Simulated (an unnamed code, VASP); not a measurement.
## Ga: VASP beside the unnamed code

```xyz
2
Lattice="1.3830 -4.0265 0.0000 1.3830 4.0265 0.0000 -0.1174 0.0000 3.3299" Properties=species:S:1:pos:R:3 pbc="T T T"
Ga    1.2949    2.9716    2.4974
Ga    1.3536   -2.9716    0.8325
```

Alike in both runs: functional PBEsol-based screened hybrid with 25 % exact exchange with a share of 0.25 of exact exchange and HFSCREEN = 0.207; k mesh 5 × 5 × 4; occupations fermi-dirac, width 0.05 eV; no spin polarisation.

```csv
,VASP,unnamed code
version,VASP 6.6.1,unnamed code
potentials or method,"VASP PAW PBE potentials, release 64 (Ga_d)",unnamed-code PAW
plane-wave cutoff (eV),520,420
valence electrons in the cell,26,26
task,single point,band structure
```

The unnamed code gave:

```
gap on the k mesh at the Fermi level (eV)                     : none
pressure (GPa)                                                : -2.5
traceless stress, the component that is largest in VASP (GPa) : -2.44
rms of the force components (eV/Å)                            : 0.228
```

Problem. Which values does VASP return?

Solution. gap on the k mesh at the Fermi level (eV): none; pressure (GPa): -2.3; traceless stress, the component that is largest in VASP (GPa): -2.43; rms of the force components (eV/Å): 0.228.

VASP's potentials were made for PBE, not for PBEsol-based screened hybrid with 25 % exact exchange. Atom by atom the forces differ by 0.001 eV/Å (rms over components). A gap of «none» marks a metal or a gap that the smearing closes. The functional is the same, so the differences come from potentials, cutoffs and numerics.

The k mesh is coarse, so the values compare programs but aren't converged.

How long it took:

- unnamed code: 37 s of wall time on 1 NVIDIA H100 GPU, with 2 threads of an AMD EPYC 7R13 (Zen 3).

Each run was timed once on a shared host, so it is rough. A time includes anything else that the run computed. The unnamed code was a development build. These times show the scale of the cost.
